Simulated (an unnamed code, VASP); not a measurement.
**One calculation of SnO, two programs**

```
Sn O
1.0
     3.80110    0.00000    0.00000
     0.00000    3.80110    0.00000
     0.00000    0.00000    4.74494
Sn O
2 2
Direct
  0.50000 0.00000 0.24339
  0.00000 0.50000 0.75661
  0.00000 0.00000 0.00000
  0.50000 0.50000 0.00000
```

Alike in both runs: functional PBEsol; k mesh 6 × 6 × 6; no spin polarisation.

The unnamed code relaxed the structure, and its values are those at the end. VASP's run is a single point on that final structure, the one shown.

|  | VASP | unnamed code |
| --- | --- | --- |
| version | VASP 6.6.1 | unnamed code |
| potentials or method | VASP PAW PBE potentials, release 64 (Sn_d, O), cutoff 520 eV | plane waves, PAW |
| occupations | methfessel-paxton of order 1, width 0.01 eV | cold, width 0.01 eV |
| valence electrons in the cell | 40 | 40 |

The unnamed code gave:

| Quantity | Value |
| --- | --- |
| pressure (GPa) | 0.0 |
| rms of the force components (eV/Å) | 0.002 |

What did VASP give for the same quantities?

Pressure (GPa): 0.2; rms of the force components (eV/Å): 0.037.

VASP's potentials were made for PBE, not for PBEsol.
